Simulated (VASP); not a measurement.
# RbBr (Fm-3m) in VASP: notebook

The runs below take RbBr through elastic constants, with LDA.

All numbers are computed with VASP 6.6.1; they aren't measurements. Logs are shortened: lines on timing, memory, paths and dates and some standing lists are left out, and cuts for length are marked.

**1. The cell of the first run**

It takes space group Fm-3m (No. 225, cubic). Conventional cell: a = 6.536 Å, b = 6.536 Å, c = 6.536 Å, α = 90.00°, β = 90.00°, γ = 90.00°. Within 4.3 Å of Rb (site symmetry m-3m) lie 6 Br at 3.27 Å. Br (site symmetry m-3m) has 6 Rb at 3.27 Å within 4.3 Å.

**2. Elastic constants, LDA**

File INCAR:

```
SYSTEM = RbBr
  PREC = Accurate
  ENCUT = 600
  EDIFF = 1E-8
  ISMEAR = 0
  SIGMA = 0.01
  LREAL = .FALSE.
  LASPH = .TRUE.
  NELM = 80
  ALGO = Normal
  ISIF = 3
  LWAVE = .FALSE.
  LCHARG = .TRUE.
  GGA = CA
  IBRION = 6
  NFREE = 2
  POTIM = 0.015
  NSW = 1
```

File KPOINTS:

```
Automatic mesh
0
G
  6 6 6
  0 0 0
```

File POSCAR:

```
RbBr
1.0
    0.0000000000      3.2682000000      3.2682000000
    3.2682000000      0.0000000000      3.2682000000
    3.2682000000      3.2682000000      0.0000000000
Rb Br
1 1
Direct
    0.0000000000      0.0000000000      0.0000000000
    0.5000000000      0.5000000000      0.5000000000
```

Potentials or basis: VASP PAW LDA potentials, release 64 (Rb_sv, Br).

Launch:

```
> cat potpaw_LDA.64/Rb_sv/POTCAR potpaw_LDA.64/Br/POTCAR > POTCAR
> mpirun -np 1 vasp_std > vasp.out
```

OUTCAR:

```text
SYSTEM = RbBr
   PREC = Accurate
   ENCUT = 600
   EDIFF = 1E-8
   ISMEAR = 0
   LREAL = .FALSE.
   LASPH = .TRUE.
   NELM = 80
   ISIF = 3
   GGA = CA
   IBRION = 6
   NFREE = 2
   POTIM = 0.015
   NSW = 1

 ion  position               nearest neighbor table
   1  0.000  0.000  0.000-   2 3.27   2 3.27   2 3.27   2 3.27   2 3.27   2 3.27
   2  0.500  0.500  0.500-   1 3.27   1 3.27   1 3.27   1 3.27   1 3.27   1 3.27

  LATTYP: Found a face centered cubic cell.
 ALAT       =     6.5364000000

  Lattice vectors:

 A1 = (   0.0000000000,   3.2682000000,   3.2682000000)
 A2 = (   3.2682000000,   0.0000000000,   3.2682000000)
 A3 = (   3.2682000000,   3.2682000000,   0.0000000000)

Analysis of symmetry for initial positions (statically):
=====================================================================
 Subroutine PRICEL returns:
 Original cell was already a primitive cell.

 Routine SETGRP: Setting up the symmetry group for a
 face centered cubic supercell.

 Subroutine GETGRP returns: Found 48 space group operations
 (whereof 48 operations were pure point group operations)
 out of a pool of 48 trial point group operations.

The static configuration has the point symmetry O_h .

Analysis of symmetry for dynamics (positions and initial velocities):
=====================================================================
 Subroutine PRICEL returns:
 Original cell was already a primitive cell.

 Routine SETGRP: Setting up the symmetry group for a
 face centered cubic supercell.

 Subroutine GETGRP returns: Found 48 space group operations
 (whereof 48 operations were pure point group operations)
 out of a pool of 48 trial point group operations.

The dynamic configuration has the point symmetry O_h .

 Subroutine INISYM returns: Found 48 space group operations
 (whereof 48 operations are pure point group operations),
 and found     1 'primitive' translations

----------------------------------------------------------------------------------------

                                     Primitive cell

  volume of cell :      69.8161

  direct lattice vectors                    reciprocal lattice vectors
     0.000000000  3.268200000  3.268200000    -0.152989413  0.152989413  0.152989413
     3.268200000  0.000000000  3.268200000     0.152989413 -0.152989413  0.152989413
     3.268200000  3.268200000  0.000000000     0.152989413  0.152989413 -0.152989413

  length of vectors
     4.621932765  4.621932765  4.621932765     0.264985437  0.264985437  0.264985437

  position of ions in fractional coordinates (direct lattice)
     0.000000000  0.000000000  0.000000000
     0.500000000  0.500000000  0.500000000

  ion indices of the primitive-cell ions
   primitive index   ion index
                 1           1
                 2           2

----------------------------------------------------------------------------------------

 KPOINTS: Automatic mesh

Automatic generation of k-mesh.
 Grid dimensions read from file:
 generate k-points for:    6    6    6

 Generating k-lattice:

  Cartesian coordinates                     Fractional coordinates (reciprocal lattice)
[... 104 lines left out ...]

  FORCE on cell =-STRESS in cart. coord.  units (eV):
  Direction    XX          YY          ZZ          XY          YZ          ZX
  --------------------------------------------------------------------------------------
  -------------------------------------------------------------------------------------
  Total        0.5954325      0.5954325      0.5954325      0.0000000     -0.0000000      0.0000000
  in kB       13.6642963     13.6642963     13.6642963      0.0000000     -0.0000000      0.0000000
  external PRESSURE =      13.6642963 kB  Pullay stress =       0.0000000 kB
[... 89 lines left out ...]
  FREE ENERGIE OF THE ION-ELECTRON SYSTEM (eV)
  ---------------------------------------------------
  free  energy   TOTEN  =        -6.6883296888 eV

  energy  without entropy=       -6.6883296888  energy(sigma->0) =       -6.68832969

[... ionic steps 4 to 14 ...]

--------------------------------------- Ionic step       15  -------------------------------------------

 number of electron      16.0000000 magnetization

------------------------ aborting loop because EDIFF is reached ----------------------------------------
[... 67 lines left out ...]
--------------------------------------- Ionic step       17  -------------------------------------------

 number of electron      16.0000000 magnetization

 Free energy of the ion-electron system (eV)
  ---------------------------------------------------
  ext. energy  EPLUGINS =         0.00000000
  ---------------------------------------------------
  free energy    TOTEN  =        -6.70036734 eV

  energy without entropy =       -6.70036734  energy(sigma->0) =       -6.70036734

 E-fermi :  -1.2567     XC(G=0):  -8.3128

 val. band max:       -1.3337133843   @ k =   0.0000   0.0000   0.0000
 cond. band min:       2.9997678561   @ k =   0.0000   0.0000   0.0000
 fundamental gap:      4.3334812403
 Fermi energy:        -1.2566979818

 k-point     1 :       0.0000    0.0000    0.0000
  band No.  band energies     occupation
      1     -25.3540      2.00000
      2     -13.7100      2.00000
      3      -9.5112      2.00000
      4      -9.5111      2.00000
      5      -9.5111      2.00000
      6      -1.3338      2.00000
      7      -1.3338      2.00000
      8      -1.3337      2.00000
      9       2.9998      0.00000
     10       5.6839      0.00000
     11       5.6841      0.00000
     12       5.6841      0.00000
[... 331 lines left out ...]
 k-point    24 :       0.0000   -0.3333    0.3333
  band No.  band energies     occupation
      1     -25.3275      2.00000
      2     -13.7165      2.00000
      3      -9.7551      2.00000
      4      -9.5703      2.00000
      5      -9.5172      2.00000
      6      -2.1940      2.00000
      7      -1.7697      2.00000
      8      -1.7486      2.00000
      9       5.2320      0.00000
     10       6.3975      0.00000
     11       7.4262      0.00000
     12       7.9722      0.00000

 [... further k-points ...]

------------------------ aborting loop because EDIFF is reached ----------------------------------------

  FORCE on cell =-STRESS in cart. coord.  units (eV):
  Direction    XX          YY          ZZ          XY          YZ          ZX
  --------------------------------------------------------------------------------------
  -------------------------------------------------------------------------------------
  Total        0.5985238      0.5952123      0.5952123     -0.0000000     -0.0000000      0.0000000
  in kB       13.7352366     13.6592429     13.6592429     -0.0000000     -0.0000000      0.0000000
  external PRESSURE =      13.6845741 kB  Pullay stress =       0.0000000 kB
[... 17 lines left out ...]
  FREE ENERGIE OF THE ION-ELECTRON SYSTEM (eV)
  ---------------------------------------------------
  free  energy   TOTEN  =        -6.7003673376 eV

  energy  without entropy=       -6.7003673376  energy(sigma->0) =       -6.70036734

 INTERNAL STRAIN TENSORS FROM STRAINED CELLS
 ============================================

 INTERNAL STRAIN TENSOR FOR ION    1 for displacements in x,y,z  (eV/Angst):
          X           Y           Z          XY          YZ          ZX
  --------------------------------------------------------------------------------
  x     0.00000    -0.00000     0.00000     0.00000    -0.00000    -0.00000
  y     0.00000    -0.00000    -0.00000     0.00000     0.00000    -0.00000
  z    -0.00000    -0.00000    -0.00000     0.00000     0.00000     0.00000

 INTERNAL STRAIN TENSORS FROM DISPLACED ATOMS
 ============================================

 INTERNAL STRAIN TENSOR FOR ION    1 for displacements in x,y,z  (eV/Angst):
          X           Y           Z          XY          YZ          ZX
  --------------------------------------------------------------------------------
  x     0.00000     0.00000     0.00000     0.00000     0.00000     0.00000
  y     0.00000     0.00000     0.00000     0.00000     0.00000     0.00000
  z     0.00000     0.00000     0.00000     0.00000     0.00000     0.00000

 INTERNAL STRAIN TENSOR FOR ION    2 for displacements in x,y,z  (eV/Angst):
          X           Y           Z          XY          YZ          ZX
  --------------------------------------------------------------------------------
  x     0.00000     0.00000     0.00000     0.00000     0.00000     0.00000
  y     0.00000     0.00000     0.00000     0.00000     0.00000     0.00000
  z     0.00000     0.00000     0.00000     0.00000     0.00000     0.00000

 Eigenvectors and eigenvalues of the dynamical matrix
 ----------------------------------------------------

   1 f  =    3.431895 THz    21.563234 2PiTHz  114.475702 cm-1    14.193172 meV
             X         Y         Z           dx          dy          dz
      0.000000  0.000000  0.000000    -0.694929    0.000000    0.000000
      3.268200  3.268200  3.268200     0.719078   -0.000000    0.000000
[... 21 lines left out ...]
   6 f/i=    0.000860 THz     0.005402 2PiTHz    0.028678 cm-1     0.003556 meV
             X         Y         Z           dx          dy          dz
      0.000000  0.000000  0.000000    -0.029007    0.718427   -0.009716
      3.268200  3.268200  3.268200    -0.028033    0.694300   -0.009390

--------------------------------------------------------------------------------------------------------

 ELASTIC MODULI CONTR FROM IONIC RELAXATION (kBar)
 Direction    XX          YY          ZZ          XY          YZ          ZX
 --------------------------------------------------------------------------------
 XX           0.0000      0.0000      0.0000      0.0000      0.0000      0.0000
 YY           0.0000      0.0000      0.0000      0.0000      0.0000      0.0000
 ZZ           0.0000      0.0000      0.0000      0.0000      0.0000      0.0000
 XY           0.0000      0.0000      0.0000      0.0000      0.0000      0.0000
 YZ           0.0000      0.0000      0.0000      0.0000      0.0000      0.0000
 ZX           0.0000      0.0000      0.0000      0.0000      0.0000      0.0000
 --------------------------------------------------------------------------------

 TOTAL ELASTIC MODULI (kBar)
 Direction    XX          YY          ZZ          XY          YZ          ZX
 --------------------------------------------------------------------------------
 XX         623.3764     46.4613     46.4613      0.0000      0.0000      0.0000
 YY          46.4613    623.3764     46.4613      0.0000      0.0000      0.0000
 ZZ          46.4613     46.4613    623.3764      0.0000      0.0000      0.0000
 XY           0.0000      0.0000      0.0000     28.5167      0.0000     -0.0000
 YZ           0.0000      0.0000      0.0000      0.0000     28.5167      0.0000
 ZX           0.0000      0.0000      0.0000     -0.0000      0.0000     28.5167
 --------------------------------------------------------------------------------
```

It took 9.3 min on 1 thread of Oxide Virtual Turin-like, shared host; peak memory 0.24 GiB.

What came out:

```yaml
Elastic_constants_C11_C12_C44: 64, 6, 3 GPa
Voigt_bulk_modulus: 25 GPa
Highest_phonon_frequency_at_Γ_LO-TO_splitting_left_out: 114 cm⁻¹
```

Phonon frequencies in cm⁻¹ (negative: imaginary):
```csv
q point,frequencies
"(0.000, 0.000, 0.000)",0 0 0 114 114 114
```

Elastic tensor in Voigt notation (GPa, in the Cartesian axes of the cell as first typed):
```
64  6  6  0  0  0
 6 64  6  0  0  0
 6  6 64  0  0  0
 0  0  0  3  0  0
 0  0  0  0  3  0
 0  0  0  0  0  3
```

Clamped-ion elastic tensor (GPa):
```
64  6  6  0  0  0
 6 64  6  0  0  0
 6  6 64  0  0  0
 0  0  0  3  0  0
 0  0  0  0  3  0
 0  0  0  0  0  3
```

Note on the elastic constants: the cell is under a pressure of 1.4 GPa, the mean of the first three numbers on OUTCAR's first "in kB" line. With IBRION = 6, VASP's tables follow a convention in which the nine constants of the upper-left block (C11, C12, …, C33) lack the cell's pressure, while stability, moduli and sound speeds follow from the slopes of stress against strain, which include it. So 1.4 GPa was added to those nine, and the others, such as C44, are unchanged. That makes C11 64 GPa in place of 62, and the Voigt bulk modulus 25 GPa in place of 24. The table in the OUTCAR excerpt is as VASP printed it.

Caveat: the cell is under stress, which shifts elastic constants.

**3. Elastic constants, LDA**

File INCAR:

```
SYSTEM = RbBr
PREC = Accurate
ENCUT = 600
EDIFF = 1E-8
ISMEAR = 0
SIGMA = 0.01
LREAL = .False.
LASPH = .True.
NELM = 80
ALGO = Normal
ISIF = 3
LWAVE = .False.
LCHARG = .False.
IBRION = 6
NFREE = 2
POTIM = 0.015
NSW = 1
```

File KPOINTS:

```
Automatic mesh
0
Gamma
  6 6 6
  0 0 0
```

POSCAR is that of step 2.

Potentials or basis: VASP PAW LDA potentials, release 64 (Rb_sv, Br).

Launch:

```
> cat potpaw_LDA.64/Rb_sv/POTCAR potpaw_LDA.64/Br/POTCAR > POTCAR
> mpirun -np 1 vasp_std > vasp.out
```

Wall time 10 min (1 thread of Oxide Virtual Turin-like, shared host); peak memory 0.24 GiB.

The run converged. Its results:

* Elastic constants C11, C12, C44: 64, 6, 3 GPa
* Voigt bulk modulus: 25 GPa
* Highest phonon frequency at Γ, LO-TO splitting left out: 114 cm⁻¹

Phonon frequencies in cm⁻¹ (negative: imaginary):
| q point | frequencies |
| --- | --- |
| (0.000, 0.000, 0.000) | 0 0 0 114 114 114 |

Elastic tensor in Voigt notation (GPa, in the Cartesian axes of the cell as first typed):
```
64  6  6  0  0  0
 6 64  6  0  0  0
 6  6 64  0  0  0
 0  0  0  3  0  0
 0  0  0  0  3  0
 0  0  0  0  0  3
```

Clamped-ion elastic tensor (GPa):
```
64  6  6  0  0  0
 6 64  6  0  0  0
 6  6 64  0  0  0
 0  0  0  3  0  0
 0  0  0  0  3  0
 0  0  0  0  0  3
```

Note on the elastic constants: here the cell is under a pressure of 1.4 GPa, so 1.4 GPa was added to the nine constants of the upper-left block (C11, C12, …, C33). That makes C11 64 GPa in place of 62, and the Voigt bulk modulus 25 GPa in place of 24.

Caveat: the cell is under stress, which shifts elastic constants.
